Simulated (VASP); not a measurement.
# Sn in VASP: single point with r2SCAN

Aim: the single point of Sn with r2SCAN.

All numbers are computed with VASP 6.6.1; they aren't measurements. Logs are shortened: lines on timing, memory, paths and dates and some standing lists are left out, and cuts for length are marked.

## 1. The cell of the first run

The cell holds a sublattice, 1 atom: a = 5.768 Å, b = 5.768 Å, c = 6.980 Å, α = 114.40°, β = 114.40°, γ = 90.00°.

## 2. Single point, r2SCAN

The input, POSCAR:

```
Sn
1.0
    5.7678660000      0.0000000000      0.0000000000
    0.0000000000      5.7678660000      0.0000000000
   -2.8839330000     -2.8839330000      5.6646330000
Sn
1
Direct
    0.5000000000      0.5000000000      0.0000000000
```

The input, INCAR.step1:

```
SYSTEM = Sn
PREC     = Accurate       ! precision mode
ENCUT    = 440            ! plane-wave cutoff, eV
ISMEAR   = 0              ! smearing method
SIGMA    = 0.1            ! smearing width, eV
LREAL    = .FALSE.        ! projectors in reciprocal space
LASPH    = .TRUE.         ! aspherical terms in the spheres
NELM     = 120            ! most SCF steps
NBANDS   = 13             ! bands
GGA      = PE             ! functional
ALGO     = Normal         ! electronic algorithm
EDIFF    = 1E-5           ! SCF threshold, eV
LWAVE    = .TRUE.         ! write WAVECAR
LCHARG   = .FALSE.        ! write CHGCAR
GGA_COMPAT= .FALSE.
```

The input, INCAR.step2:

```
SYSTEM = Sn
PREC     = Accurate       ! precision mode
ENCUT    = 440            ! plane-wave cutoff, eV
EDIFF    = 1E-6           ! SCF threshold, eV
ISMEAR   = 0              ! smearing method
SIGMA    = 0.1            ! smearing width, eV
LREAL    = .FALSE.        ! projectors in reciprocal space
LASPH    = .TRUE.         ! aspherical terms in the spheres
NELM     = 120            ! most SCF steps
ALGO     = Normal         ! electronic algorithm
ISIF     = 2              ! what is computed and relaxed
LWAVE    = .FALSE.        ! write WAVECAR
LCHARG   = .FALSE.        ! write CHGCAR
METAGGA  = R2SCAN         ! meta-GGA
LMIXTAU  = .TRUE.       
NBANDS   = 13             ! bands
ISTART   = 1            
GGA_COMPAT= .FALSE.
```

The input, KPOINTS:

```
regular mesh
0
G
  6 6 6
  0 0 0
```

Potentials or basis: VASP PAW PBE potentials, release 64 (Sn_d).

On the command line:

```bash
$ cat potpaw_PBE.64/Sn_d/POTCAR > POTCAR
$ cp INCAR.step1 INCAR
$ mpirun -np 1 vasp_std > vasp.out
$ cp INCAR.step2 INCAR
$ mpirun -np 1 vasp_std > vasp.out
```

OUTCAR:

```text
SYSTEM = Sn
   PREC = Accurate
   ENCUT = 440
   EDIFF = 1E-6
   ISMEAR = 0
   LREAL = .FALSE.
   LASPH = .TRUE.
   NELM = 120
   ISIF = 2
   METAGGA = R2SCAN
   ISTART = 1

 ion  position               nearest neighbor table
   1  0.500  0.500  0.000-

  LATTYP: Found a body centered tetragonal cell.
 ALAT       =     5.7678660000
 C/A-ratio  =     1.9642040921

  Lattice vectors:

 A1 = (   2.8839330000,  -2.8839330000,  -5.6646330000)
 A2 = (  -2.8839330000,   2.8839330000,  -5.6646330000)
 A3 = (   2.8839330000,   2.8839330000,   5.6646330000)

Analysis of symmetry for initial positions (statically):
=====================================================================
 Subroutine PRICEL returns:
 Original cell was already a primitive cell.

 Routine SETGRP: Setting up the symmetry group for a
 body centered tetragonal supercell.

 Subroutine GETGRP returns: Found 16 space group operations
 (whereof 16 operations were pure point group operations)
 out of a pool of 16 trial point group operations.

The static configuration has the point symmetry D_4h.

Analysis of symmetry for dynamics (positions and initial velocities):
=====================================================================
 Subroutine PRICEL returns:
 Original cell was already a primitive cell.

 Routine SETGRP: Setting up the symmetry group for a
 body centered tetragonal supercell.

 Subroutine GETGRP returns: Found 16 space group operations
 (whereof 16 operations were pure point group operations)
 out of a pool of 16 trial point group operations.

The dynamic configuration has the point symmetry D_4h.

 Subroutine INISYM returns: Found 16 space group operations
 (whereof 16 operations are pure point group operations),
 and found     1 'primitive' translations

----------------------------------------------------------------------------------------

                                     Primitive cell

  volume of cell :     188.4526

  direct lattice vectors                    reciprocal lattice vectors
     5.767866000  0.000000000  0.000000000     0.173374347  0.000000000  0.088266972
     0.000000000  5.767866000  0.000000000     0.000000000  0.173374347  0.088266972
    -2.883933000 -2.883933000  5.664633000     0.000000000  0.000000000  0.176533943

  length of vectors
     5.767866000  5.767866000  6.980129377     0.194550051  0.194550051  0.176533943

  position of ions in fractional coordinates (direct lattice)
     0.500000000  0.500000000  0.000000000

  ion indices of the primitive-cell ions
   primitive index   ion index
                 1           1

----------------------------------------------------------------------------------------

 KPOINTS: regular mesh

Automatic generation of k-mesh.
 Grid dimensions read from file:
 generate k-points for:    6    6    6

 Generating k-lattice:

  Cartesian coordinates                     Fractional coordinates (reciprocal lattice)
     0.028895724  0.000000000  0.014711162     0.166666667  0.000000000  0.000000000
     0.000000000  0.028895724  0.014711162     0.000000000  0.166666667  0.000000000
     0.000000000  0.000000000  0.029422324     0.000000000  0.000000000  0.166666667

  Length of vectors
     0.032425009  0.032425009  0.029422324

  Shift w.r.t. Gamma in fractional coordinates (k-lattice)
     0.000000000  0.000000000  0.000000000

 Subroutine IBZKPT returns following result:
 ===========================================

 Found     30 irreducible k-points:

 Following reciprocal coordinates:
            Coordinates               Weight
  0.000000  0.000000  0.000000      1.000000
  0.166667  0.000000 -0.000000      8.000000
  0.333333  0.000000 -0.000000      8.000000
  0.500000  0.000000 -0.000000      4.000000
  0.166667  0.166667 -0.000000      8.000000
  0.333333  0.166667 -0.000000     16.000000
[... 16 lines left out ...]
 -0.333333  0.333333  0.166667      8.000000
  0.500000  0.500000  0.166667      4.000000
 [... further k-points ...]
   k-points           NKPTS =     30   k-points in BZ     NKDIM =     30   number of bands    NBANDS=     13
   number of dos      NEDOS =    301   number of ions     NIONS =      1
   total plane-waves  NPLWV =  76800
   dimension x,y,z NGX =    40 NGY =   40 NGZ =   48
   dimension x,y,z NGXF=    80 NGYF=   80 NGZF=   96
   ions per type =               1
   NGX,Y,Z   is equivalent  to a cutoff of  11.53, 11.53, 11.43 a.u.
   NGXF,Y,Z  is equivalent  to a cutoff of  23.06, 23.06, 22.86 a.u.
 SYSTEM =  Sn
   PREC   = accura    normal or accurate (medium, high low for compatibility)
   ISTART =      1    job   : 0-new  1-cont  2-samecut
   ICHARG =      0    charge: 1-file 2-atom 10-const
   ISPIN  =      1    spin polarized calculation?
   LNONCOLLINEAR =      F non collinear calculations
   LSORBIT =      F    spin-orbit coupling
   LASPH  =      T    aspherical Exc in radial PAW
   ENCUT  =  440.0 eV  32.34 Ry    5.69 a.u.   9.87  9.87 11.94*2*pi/ulx,y,z
   NELM   =    120;   NELMIN=  2; NELMDL=  0     # of ELM steps
   EDIFF  = 0.1E-05   stopping-criterion for ELM
   LREAL  =      F    real-space projection
   EDIFFG = 0.1E-04   stopping-criterion for IOM
   NSW    =      0    number of steps for IOM
   IBRION =     -1    ionic relax: 0-MD 1-quasi-New 2-CG
   NFREE  =      0    steps in history (QN), initial steepest desc. (CG)
   ISIF   =      2    stress and relaxation
   ISYM   =      2    0-nonsym 1-usesym 2-fastsym
   POTIM  = 0.5000    time-step for ionic-motion
   TEBEG  =    0.0;   TEEND  =   0.0 temperature during run
   PSTRESS=    0.0 pullay stress
   NELECT =      14.0000    total number of electrons
   NUPDOWN=      -1.0000    fix difference up-down
   EMIN   =  10.00;   EMAX   =-10.00  energy-range for DOS
   EFERMI =   0.00;   METHOD = LEGACY
   ISMEAR =     0;   SIGMA  =   0.10  broadening in eV -4-tet -1-fermi 0-gaus
   EFERMI_NEDOS =   21; number of points for ismear=-14 and -15
   IALGO  =     38    algorithm
   IMIX   =      4    mixing-type and parameters
     AMIX     =   0.40;   BMIX     =  1.00
     AMIX_MAG =   1.60;   BMIX_MAG =  1.00
  volume/ion in A,a.u.               =     188.45      1271.74
  Fermi-wavevector in a.u.,A,eV,Ry     =   0.688203  1.300516  6.444044  0.473624
  Thomas-Fermi vector in A             =   1.768937
   LORBIT       =      0    0 simple, 1 ext, 2 COOP (PROOUT), +10 PAW based schemes
   METAGGA = R2SCAN    functional components
   LHFCALC =     F    Hartree Fock is set to
   AEXX    =    0.0000 exact exchange contribution
   IVDW    =     0    specifies the selected vdW correction
   LEPSILON=     F    determine dielectric tensor
   LRPA    =     F    only Hartree local field effects (RPA)
 non-spin polarized calculation
 Gauss-broadening in eV      SIGMA  =   0.10
  energy-cutoff  :      440.00
  volume of cell :      188.45
 maximum number of plane-waves:      3968
   NGX = 19   NGY = 19   NGZ = 23

 number of electron      13.9999999 magnetization

 Free energy of the ion-electron system (eV)
  ---------------------------------------------------
  ext. energy  EPLUGINS =         0.00000000
  ---------------------------------------------------
  free energy    TOTEN  =       -20.98951869 eV

  energy without entropy =      -20.95650327  energy(sigma->0) =      -20.97301098

 E-fermi :  -2.2002     XC(G=0):  -3.9495

 val. band max:       -2.2180749074   @ k =   0.1667   0.0000   0.1667
 cond. band min:      -2.1858700515   @ k =   0.3333   0.3333   0.1667
 fundamental gap:      0.0322048559
 Fermi energy:        -2.2002158509

 k-point     1 :       0.0000    0.0000    0.0000
  band No.  band energies     occupation
      1     -25.1890      2.00000
      2     -25.1572      2.00000
      3     -25.1572      2.00000
      4     -25.0610      2.00000
      5     -25.0605      2.00000
      6      -9.3308      2.00000
      7      -1.9554      0.00054
      8      -1.6747      0.00000
      9      -1.6747      0.00000
     10       0.6138      0.00000
     11       3.5964      0.00000
     12       3.6040      0.00000
     13       4.3857      0.00000

 k-point     2 :       0.1667    0.0000   -0.0000
  band No.  band energies     occupation
      1     -25.1890      2.00000
      2     -25.1572      2.00000
      3     -25.1572      2.00000
      4     -25.0611      2.00000
      5     -25.0605      2.00000
      6      -9.3153      2.00000
      7      -2.0175      0.00976
      8      -1.8993      0.00002
      9      -1.6636      0.00000
     10       0.9714      0.00000
     11       3.3508      0.00000
     12       3.6058      0.00000
     13       4.0679      0.00000

 k-point     3 :       0.3333    0.0000   -0.0000
  band No.  band energies     occupation
      1     -25.1890      2.00000
      2     -25.1573      2.00000
      3     -25.1572      2.00000
      4     -25.0611      2.00000
      5     -25.0604      2.00000
      6      -9.2836      2.00000
      7      -2.3552      1.97156
      8      -2.0082      0.00661
      9      -1.6407      0.00000
     10       1.5683      0.00000
     11       2.8774      0.00000
     12       3.5454      0.00000
     13       4.5997      0.00000

 k-point     4 :       0.5000    0.0000   -0.0000
  band No.  band energies     occupation
      1     -25.1890      2.00000
      2     -25.1573      2.00000
      3     -25.1572      2.00000
      4     -25.0611      2.00000
      5     -25.0603      2.00000
      6      -9.2674      2.00000
      7      -2.5171      1.99999
      8      -2.0335      0.01840
      9      -1.6289      0.00000
     10       1.7526      0.00000
     11       3.0771      0.00000
     12       3.2994      0.00000
     13       4.5004      0.00000

 k-point     5 :       0.1667    0.1667   -0.0000
  band No.  band energies     occupation
      1     -25.1890      2.00000
      2     -25.1572      2.00000
      3     -25.1572      2.00000
      4     -25.0611      2.00000
      5     -25.0604      2.00000
      6      -9.2983      2.00000
      7      -2.1157      0.23176
      8      -1.8892      0.00001
      9      -1.8673      0.00000
     10       1.3978      0.00000
     11       3.1696      0.00000
     12       3.4553      0.00000
     13       4.2349      0.00000
[... 257 lines left out ...]
 k-point    22 :       0.3333    0.3333    0.1667
  band No.  band energies     occupation
      1     -25.1889      2.00000
      2     -25.1573      2.00000
      3     -25.1572      2.00000
      4     -25.0611      2.00000
      5     -25.0602      2.00000
      6      -9.2402      2.00000
      7      -2.2585      1.58994
      8      -2.1859      0.83923
      9      -2.1018      0.16398
     10       2.3494      0.00000
     11       2.4375      0.00000
     12       3.8938      0.00000
     13       4.4908      0.00000

 k-point    23 :      -0.3333    0.3333    0.1667
  band No.  band energies     occupation
      1     -25.1889      2.00000
      2     -25.1573      2.00000
      3     -25.1572      2.00000
      4     -25.0611      2.00000
      5     -25.0602      2.00000
      6      -9.2449      2.00000
      7      -2.2854      1.77160
      8      -2.1647      0.61579
      9      -1.9737      0.00136
     10       2.0898      0.00000
     11       2.8100      0.00000
     12       2.9149      0.00000
     13       4.2818      0.00000

 k-point    24 :       0.5000    0.5000    0.1667
  band No.  band energies     occupation
      1     -25.1889      2.00000
      2     -25.1573      2.00000
      3     -25.1573      2.00000
      4     -25.0611      2.00000
      5     -25.0602      2.00000
      6      -9.2181      2.00000
      7      -2.3641      1.97952
      8      -2.2947      1.81865
      9      -1.9753      0.00147
     10       2.0261      0.00000
     11       2.6871      0.00000
     12       3.3577      0.00000
     13       3.3846      0.00000

 [... further k-points ...]

------------------------ aborting loop because EDIFF is reached ----------------------------------------

  FORCE on cell =-STRESS in cart. coord.  units (eV):
  Direction    XX          YY          ZZ          XY          YZ          ZX
  --------------------------------------------------------------------------------------
  -------------------------------------------------------------------------------------
  Total       -1.2838088     -1.2838088     -0.5704938      0.0000000      0.0000000      0.0000000
  in kB      -10.9146253    -10.9146253     -4.8501970      0.0000000      0.0000000      0.0000000
  external PRESSURE =      -8.8931492 kB  Pullay stress =       0.0000000 kB

 VOLUME and BASIS-vectors are now :
 -----------------------------------------------------------------------------
  energy-cutoff  :      440.00
  volume of cell :      188.45
      direct lattice vectors                 reciprocal lattice vectors
     5.767866000  0.000000000  0.000000000     0.173374347  0.000000000  0.088266972
     0.000000000  5.767866000  0.000000000     0.000000000  0.173374347  0.088266972
    -2.883933000 -2.883933000  5.664633000     0.000000000  0.000000000  0.176533943

 POSITION                                       TOTAL-FORCE (eV/Angst)
 -----------------------------------------------------------------------------------
      2.88393      2.88393      0.00000         0.000000      0.000000      0.000000
 -----------------------------------------------------------------------------------
    total drift:                                0.000000      0.000000     -0.000000

  FREE ENERGIE OF THE ION-ELECTRON SYSTEM (eV)
  ---------------------------------------------------
  free  energy   TOTEN  =       -20.9895186940 eV

  energy  without entropy=      -20.9565032685  energy(sigma->0) =      -20.97301098
```

Wall time 4 min (1 thread of Intel Xeon 8481C, shared host); peak memory 0.3 GiB.

What came out:

| Quantity | Value |
| --- | --- |
| Free energy | -20.9895 eV |
| Pressure | -0.9 GPa |
| Band gap on the k mesh | zero (bands 7 and 8 overlap by 0.34 eV) |

Caveat: the PAW data sets were made with another functional, which shifts forces and pressure a little; spin-orbit coupling is left out, which moves the levels of the heavy elements.

The gap in the log of VASP goes by the Fermi energy; the results here count the filled bands.